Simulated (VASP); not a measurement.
Here is a VASP 6.6.1 calculation.

INCAR

```
  PREC = Accurate
  ENCUT = 500
  EDIFF = 1E-6
  ISMEAR = 0
  SIGMA = 0.1
  LREAL = F
  LASPH = T
  NELM = 120
  ALGO = Normal
  ISIF = 2
  LWAVE = F
  LCHARG = F
  GGA = PS
  NBANDS = 11
  GGA_COMPAT = F
```

KPOINTS

```
Automatic mesh
0
Gamma
  22 22 22
```

File POSCAR:

```
Hf
1.0
    0.0000000000      2.2091755808      2.2091755808
    2.2091755808      0.0000000000      2.2091755808
    2.2091755808      2.2091755808      0.0000000000
Hf
1
Direct
    0.0000000000      0.0000000000      0.0000000000
```

Potentials or basis: VASP PAW PBE potentials, release 64 (Hf_pv).

Run with:

```console
$ cat potpaw_PBE.64/Hf_pv/POTCAR > POTCAR
$ mpirun -np 1 vasp_std > vasp.out
```

Question: Predict the band gap on the k mesh.

Answer: Zero (bands 5 and 6 overlap by 2.04 eV).

Question: Predict the pressure.

Answer: -0.4 GPa.

Caveat: the PAW data sets were made with another functional, which shifts forces and pressure a little; spin-orbit coupling is left out, which moves the levels of the heavy elements.

Cost: the PBEsol single point behind this took 43 s on one MPI rank of Intel Xeon (Emerald Rapids). The host was shared with other jobs.
